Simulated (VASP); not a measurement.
# BN: single point with LDA

BN:

```
B N
1.0
     2.56685    0.00000    0.00000
    -1.28342    2.22296    0.00000
     0.00000    0.00000    4.03483
B N
2 2
Direct
  0.66667 0.33333 0.01767
  0.33333 0.66667 0.51767
  0.66667 0.33333 0.62529
  0.33333 0.66667 0.12529
```

This cell differs from its parent crystal: atoms shifted along a free coordinate, c/a of the conventional cell at fixed volume 1.5719.

```
Program             : VASP 6.6.1
Task                : single point
Functional          : LDA
Potentials or basis : VASP PAW LDA potentials, release 64 (B, N)
Cutoff              : 600 eV
k mesh              : 12 × 12 × 6
Occupations         : gaussian, width 0.05 eV
Spin                : no spin polarisation
```

```
Pressure               : 1.8 GPa
Largest force          : 1.571 eV/Å
Band gap on the k mesh : 5.29 eV (least direct gap 7.45 eV)
```

Forces on the atoms (eV/Å):
```
B    0.000  0.000 -1.571
B    0.000  0.000 -1.571
N    0.000  0.000  1.571
N    0.000  0.000  1.571
```

Stress tensor (GPa, compression positive):
```
-13.71   0.00   0.00
  0.00 -13.71   0.00
  0.00   0.00  32.89
```

Levels at points of the mesh, in eV from the valence-band top:
```
           k point  band 4  band 5  band 6  band 7  band 8  band 9  band 10  band 11  band 12  band 13
(0.00, 0.00, 0.00)   -3.30   -3.30   -0.90   -0.90    0.00    7.45     7.45     8.28     8.84    10.46
(0.50, 0.00, 0.00)   -8.26   -7.45   -6.17   -4.76   -2.98    5.54     7.92    10.75    11.18    13.16
(0.00, 0.00, 0.50)   -5.56   -2.23   -2.23   -2.23   -2.23    8.32     8.32     9.01     9.01     9.01
(0.50, 0.00, 0.50)  -10.84   -4.82   -4.82   -3.53   -3.53    5.97     5.97     9.48     9.48    14.49
```

Run time: 16 s on 1 thread of Intel Xeon 8481C, on a shared host, peak memory 0.15 GiB.

Caveat: the stress differs along the axes, from -14 to 33 GPa; forces of over 1 eV/Å act on the atoms, so gaps and moduli don't describe the material at rest. A k mesh can miss the band edges.
